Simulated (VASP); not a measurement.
# Sc2BSb3 (Cmm2) in VASP: single point with PBE

Aim: the single point of Sc2BSb3 with PBE.

All numbers are computed with VASP 6.6.1; they aren't measurements. Logs are shortened: lines on timing, memory, paths and dates and some standing lists are left out, and cuts for length are marked.

## Step 1: The cell of the first run

It takes space group Cmm2 (No. 35, orthorhombic). The conventional cell has a = 6.104 Å, b = 6.123 Å, c = 8.143 Å, α = 90.00°, β = 90.00°, γ = 90.00°. Sc (site symmetry 2) has 2 B at 2.61 Å and 3 Sb at 2.95 to 3.09 Å and 4 Sc at 3.05 to 3.06 Å within 3.4 Å. B (site symmetry mm2) has 4 Sc at 2.61 Å and 5 Sb at 2.71 to 3.46 Å within 3.5 Å. Sb (site symmetry 2) has 2 B at 2.71 Å and 6 Sb at 3.05 to 3.73 Å and 1 Sc at 3.09 Å within 3.8 Å. Within 3.9 Å of Sb (site symmetry mm2) lie 4 Sc at 2.95 Å and 1 B at 3.46 Å and 4 Sb at 3.73 Å.

The cell was generated, and may not be a known phase.

## Step 2: Single point, PBE

Input file INCAR:

```
SYSTEM = Sc2BSb3
PREC = Accurate
ENCUT = 500
EDIFF = 1E-6
ISMEAR = 0
SIGMA = 0.2
LREAL = .FALSE.
LASPH = .TRUE.
NELM = 120
ALGO = Normal
ISIF = 2
LWAVE = .FALSE.
LCHARG = .FALSE.
GGA = PE
NBANDS = 29
GGA_COMPAT = .FALSE.
```

Input file KPOINTS:

```
Automatic mesh
0
G
  4 4 2
  0 0 0
```

Input file POSCAR:

```
Sc2BSb3
1.0
    3.0612728474     -3.0519668621      0.0000000000
    3.0612728474      3.0519668621      0.0000000000
    0.0000000000      0.0000000000      8.1427005307
Sc B Sb
2 1 3
Direct
    0.0000000000      0.5000000000      0.5942861845
    0.5000000000      0.0000000000      0.5942861845
    0.0000000000      0.0000000000      0.7731420448
    0.0000000000      0.5000000000     -0.0257057400
    0.5000000000      0.0000000000     -0.0257057400
    0.0000000000      0.0000000000      0.3478886863
```

Potentials or basis: VASP PAW PBE potentials, release 64 (Sc_sv, B, Sb).

The run is started by

```
$ cat potpaw_PBE.64/Sc_sv/POTCAR potpaw_PBE.64/B/POTCAR potpaw_PBE.64/Sb/POTCAR > POTCAR
$ mpirun -np 1 vasp_std > vasp.out
```

OUTCAR:

```text
SYSTEM = Sc2BSb3
   PREC = Accurate
   ENCUT = 500
   EDIFF = 1E-6
   ISMEAR = 0
   LREAL = .FALSE.
   LASPH = .TRUE.
   NELM = 120
   ISIF = 2
   GGA = PE

 ion  position               nearest neighbor table
   1  0.000  0.500  0.594-   3 2.61   3 2.61   6 2.95   6 2.95   2 3.05   2 3.05   2 3.06   2 3.06
                             4 3.09
   2  0.500  0.000  0.594-   3 2.61   3 2.61   6 2.95   6 2.95   1 3.05   1 3.05   1 3.06   1 3.06
                             5 3.09
   3  0.000  0.000  0.773-   1 2.61   2 2.61   1 2.61   2 2.61   4 2.71   4 2.71   5 2.71   5 2.71

   4  0.000  0.500  0.974-   3 2.71   3 2.71   5 3.05   5 3.05   5 3.06   5 3.06   1 3.09   6 3.73
                             6 3.73
   5  0.500  0.000  0.974-   3 2.71   3 2.71   4 3.05   4 3.05   4 3.06   4 3.06   2 3.09   6 3.73
                             6 3.73
   6  0.000  0.000  0.348-   1 2.95   2 2.95   1 2.95   2 2.95   4 3.73   4 3.73   5 3.73   5 3.73

  LATTYP: Found a base centered orthorhombic cell.
 ALAT       =     6.1039337242
 B/A-ratio  =     1.0030491764
 C/A-ratio  =     1.3340086735

  Lattice vectors:

 A1 = (  -3.0612728474,  -3.0519668621,   0.0000000000)
 A2 = (   3.0612728474,  -3.0519668621,   0.0000000000)
 A3 = (   0.0000000000,   0.0000000000,   8.1427005307)

Analysis of symmetry for initial positions (statically):
=====================================================================
 Subroutine PRICEL returns:
 Original cell was already a primitive cell.

 Routine SETGRP: Setting up the symmetry group for a
 base centered orthorhombic supercell.

 Subroutine GETGRP returns: Found  4 space group operations
 (whereof  4 operations were pure point group operations)
 out of a pool of  8 trial point group operations.

The static configuration has the point symmetry C_2v.

Analysis of symmetry for dynamics (positions and initial velocities):
=====================================================================
 Subroutine PRICEL returns:
 Original cell was already a primitive cell.

 Routine SETGRP: Setting up the symmetry group for a
 base centered orthorhombic supercell.

 Subroutine GETGRP returns: Found  4 space group operations
 (whereof  4 operations were pure point group operations)
 out of a pool of  8 trial point group operations.

The dynamic configuration has the point symmetry C_2v.

 Subroutine INISYM returns: Found  4 space group operations
 (whereof  4 operations are pure point group operations),
 and found     1 'primitive' translations

----------------------------------------------------------------------------------------

                                     Primitive cell

  volume of cell :     152.1529

  direct lattice vectors                    reciprocal lattice vectors
     3.061272847 -3.051966862  0.000000000     0.163330753 -0.163828778  0.000000000
     3.061272847  3.051966862  0.000000000     0.163330753  0.163828778  0.000000000
     0.000000000  0.000000000  8.142700531     0.000000000  0.000000000  0.122809380

  length of vectors
     4.322718262  4.322718262  8.142700531     0.231336991  0.231336991  0.122809380

  position of ions in fractional coordinates (direct lattice)
     0.000000000  0.500000000  0.594286184
     0.500000000  0.000000000  0.594286184
     0.000000000  0.000000000  0.773142045
     0.000000000  0.500000000  0.974294260
     0.500000000  0.000000000  0.974294260
     0.000000000  0.000000000  0.347888686

  ion indices of the primitive-cell ions
   primitive index   ion index
                 1           1
                 2           2
                 3           3
                 4           4
                 5           5
                 6           6

----------------------------------------------------------------------------------------

 KPOINTS: Automatic mesh

Automatic generation of k-mesh.
 Grid dimensions read from file:
 generate k-points for:    4    4    2

 Generating k-lattice:

  Cartesian coordinates                     Fractional coordinates (reciprocal lattice)
     0.040832688 -0.040957194  0.000000000     0.250000000  0.000000000  0.000000000
     0.040832688  0.040957194  0.000000000     0.000000000  0.250000000  0.000000000
     0.000000000  0.000000000  0.061404690     0.000000000  0.000000000  0.500000000

  Length of vectors
     0.057834248  0.057834248  0.061404690

  Shift w.r.t. Gamma in fractional coordinates (k-lattice)
     0.000000000  0.000000000  0.000000000

 Subroutine IBZKPT returns following result:
 ===========================================

 Found     14 irreducible k-points:

 Following reciprocal coordinates:
            Coordinates               Weight
  0.000000  0.000000  0.000000      1.000000
  0.250000  0.000000  0.000000      4.000000
  0.500000  0.000000  0.000000      2.000000
  0.250000  0.250000  0.000000      2.000000
  0.500000  0.250000  0.000000      4.000000
 -0.250000  0.250000  0.000000      2.000000
  0.500000  0.500000  0.000000      1.000000
  0.000000  0.000000  0.500000      1.000000
  0.250000  0.000000  0.500000      4.000000
  0.500000  0.000000  0.500000      2.000000
  0.250000  0.250000  0.500000      2.000000
  0.500000  0.250000  0.500000      4.000000
 -0.250000  0.250000  0.500000      2.000000
  0.500000  0.500000  0.500000      1.000000
   k-points           NKPTS =     14   k-points in BZ     NKDIM =     14   number of bands    NBANDS=     29
   number of dos      NEDOS =    301   number of ions     NIONS =      6
   total plane-waves  NPLWV =  61440
   dimension x,y,z NGX =    32 NGY =   32 NGZ =   60
   dimension x,y,z NGXF=    64 NGYF=   64 NGZF=  120
   ions per type =               2   1   3
   NGX,Y,Z   is equivalent  to a cutoff of  12.31, 12.31, 12.25 a.u.
   NGXF,Y,Z  is equivalent  to a cutoff of  24.61, 24.61, 24.50 a.u.
 SYSTEM =  Sc2BSb3
   PREC   = accura    normal or accurate (medium, high low for compatibility)
   ISTART =      0    job   : 0-new  1-cont  2-samecut
   ICHARG =      2    charge: 1-file 2-atom 10-const
   ISPIN  =      1    spin polarized calculation?
   LNONCOLLINEAR =      F non collinear calculations
   LSORBIT =      F    spin-orbit coupling
   LASPH  =      T    aspherical Exc in radial PAW
   ENCUT  =  500.0 eV  36.75 Ry    6.06 a.u.   7.88  7.88 14.85*2*pi/ulx,y,z
   NELM   =    120;   NELMIN=  2; NELMDL= -5     # of ELM steps
   EDIFF  = 0.1E-05   stopping-criterion for ELM
   LREAL  =      F    real-space projection
   EDIFFG = 0.1E-04   stopping-criterion for IOM
   NSW    =      0    number of steps for IOM
   IBRION =     -1    ionic relax: 0-MD 1-quasi-New 2-CG
   NFREE  =      0    steps in history (QN), initial steepest desc. (CG)
   ISIF   =      2    stress and relaxation
   ISYM   =      2    0-nonsym 1-usesym 2-fastsym
   POTIM  = 0.5000    time-step for ionic-motion
   TEBEG  =    0.0;   TEEND  =   0.0 temperature during run
   PSTRESS=    0.0 pullay stress
   NELECT =      40.0000    total number of electrons
   NUPDOWN=      -1.0000    fix difference up-down
   EMIN   =  10.00;   EMAX   =-10.00  energy-range for DOS
   EFERMI =   0.00;   METHOD = LEGACY
   ISMEAR =     0;   SIGMA  =   0.20  broadening in eV -4-tet -1-fermi 0-gaus
   EFERMI_NEDOS =   21; number of points for ismear=-14 and -15
   IALGO  =     38    algorithm
   IMIX   =      4    mixing-type and parameters
     AMIX     =   0.40;   BMIX     =  1.00
     AMIX_MAG =   1.60;   BMIX_MAG =  1.00
  volume/ion in A,a.u.               =      25.36       171.13
  Fermi-wavevector in a.u.,A,eV,Ry     =   1.048741  1.981832 14.964459  1.099857
  Thomas-Fermi vector in A             =   2.183675
   LORBIT       =      0    0 simple, 1 ext, 2 COOP (PROOUT), +10 PAW based schemes
   GGA     = PE    functional components
   LHFCALC =     F    Hartree Fock is set to
   AEXX    =    0.0000 exact exchange contribution
   IVDW    =     0    specifies the selected vdW correction
   LEPSILON=     F    determine dielectric tensor
   LRPA    =     F    only Hartree local field effects (RPA)
 non-spin polarized calculation
 Gauss-broadening in eV      SIGMA  =   0.20
  energy-cutoff  :      500.00
  volume of cell :      152.15
 maximum number of plane-waves:      3886
   NGX = 15   NGY = 15   NGZ = 29

 number of electron      40.0000001 magnetization

 Free energy of the ion-electron system (eV)
  ---------------------------------------------------
  ext. energy  EPLUGINS =         0.00000000
  ---------------------------------------------------
  free energy    TOTEN  =       -30.26595157 eV

  energy without entropy =      -30.17626946  energy(sigma->0) =      -30.22111052

 E-fermi :   5.4270     XC(G=0):  -9.5347

 val. band max:        5.3808621059   @ k =   0.5000   0.5000   0.5000
 cond. band min:       5.4879998323   @ k =   0.5000   0.5000   0.5000
 fundamental gap:      0.1071377264
 Fermi energy:         5.4269710976

 k-point     1 :       0.0000    0.0000    0.0000
  band No.  band energies     occupation
      1     -43.9944      2.00000
      2     -43.9060      2.00000
      3     -22.8142      2.00000
      4     -22.8073      2.00000
      5     -22.6404      2.00000
      6     -22.5416      2.00000
[... 21 lines left out ...]
     28       8.2014      0.00000
     29       9.1539      0.00000

 k-point     2 :       0.2500    0.0000    0.0000
  band No.  band energies     occupation
      1     -43.9813      2.00000
      2     -43.9188      2.00000
      3     -22.7735      2.00000
      4     -22.7655      2.00000
      5     -22.6252      2.00000
      6     -22.5553      2.00000
[... 21 lines left out ...]
     28       8.0280      0.00000
     29       8.1511      0.00000

 k-point     3 :       0.5000    0.0000    0.0000
  band No.  band energies     occupation
      1     -43.9500      2.00000
      2     -43.9498      2.00000
      3     -22.7078      2.00000
      4     -22.6972      2.00000
      5     -22.5903      2.00000
      6     -22.5886      2.00000
[... 318 lines left out ...]
      5     -22.6377      2.00000
      6     -22.6138      2.00000
[... 21 lines left out ...]
     28       8.2456      0.00000
     29       8.4124      0.00000

 k-point    14 :       0.5000    0.5000    0.5000
  band No.  band energies     occupation
      1     -43.9501      2.00000
      2     -43.9485      2.00000
      3     -22.9146      2.00000
      4     -22.8001      2.00000
      5     -22.5884      2.00000
      6     -22.5870      2.00000
[... 21 lines left out ...]
     28       8.6488      0.00000
     29       8.6604      0.00000

------------------------ aborting loop because EDIFF is reached ----------------------------------------

  FORCE on cell =-STRESS in cart. coord.  units (eV):
  Direction    XX          YY          ZZ          XY          YZ          ZX
  --------------------------------------------------------------------------------------
  -------------------------------------------------------------------------------------
  Total        0.0661412      0.3285280      0.0552747      0.0000000      0.0000000      0.0000000
  in kB        0.6964697      3.4594148      0.5820455      0.0000000      0.0000000      0.0000000
  external PRESSURE =       1.5793100 kB  Pullay stress =       0.0000000 kB

 VOLUME and BASIS-vectors are now :
 -----------------------------------------------------------------------------
  energy-cutoff  :      500.00
  volume of cell :      152.15
      direct lattice vectors                 reciprocal lattice vectors
     3.061272847 -3.051966862  0.000000000     0.163330753 -0.163828778  0.000000000
     3.061272847  3.051966862  0.000000000     0.163330753  0.163828778  0.000000000
     0.000000000  0.000000000  8.142700531     0.000000000  0.000000000  0.122809380

 POSITION                                       TOTAL-FORCE (eV/Angst)
 -----------------------------------------------------------------------------------
      1.53064      1.52598      4.83909        -0.000000     -0.000000     -0.031490
      1.53064     -1.52598      4.83909         0.000000     -0.000000     -0.031490
      0.00000      0.00000      6.29546         0.000000     -0.000000      0.073578
      1.53064      1.52598      7.93339         0.000000      0.000000      0.042849
      1.53064     -1.52598      7.93339        -0.000000     -0.000000      0.042849
      0.00000      0.00000      2.83275        -0.000000     -0.000000     -0.096298
 -----------------------------------------------------------------------------------
    total drift:                               -0.000000     -0.000000      0.001210

  FREE ENERGIE OF THE ION-ELECTRON SYSTEM (eV)
  ---------------------------------------------------
  free  energy   TOTEN  =       -30.2659515722 eV

  energy  without entropy=      -30.1762694624  energy(sigma->0) =      -30.22111052
```

Wall time 63 s (1 thread of Intel Xeon 8481C, shared host); peak memory 0.26 GiB.

What came out:

```
Free energy            : -30.2660 eV
Pressure               : 0.2 GPa
Largest force          : 0.096 eV/Å
Band gap on the k mesh : zero (bands 20 and 21 overlap by 0.32 eV)
```

Forces in eV/Å, atoms in the order of the input:
```
Sc   0.000  0.000 -0.031
Sc   0.000  0.000 -0.031
B    0.000  0.000  0.074
Sb   0.000  0.000  0.043
Sb   0.000  0.000  0.043
Sb   0.000  0.000 -0.096
```

Caveat: the k points lie up to 0.39 Å⁻¹ apart; semilocal functionals underestimate gaps, and a narrow one can read as zero; spin-orbit coupling is left out, which moves the levels of the heavy elements; this functional lacks dispersion, which binds layers or chains, so the pressure and a relaxed spacing across them are unreliable.

The gap in the log of VASP goes by the Fermi energy; the results here count the filled bands.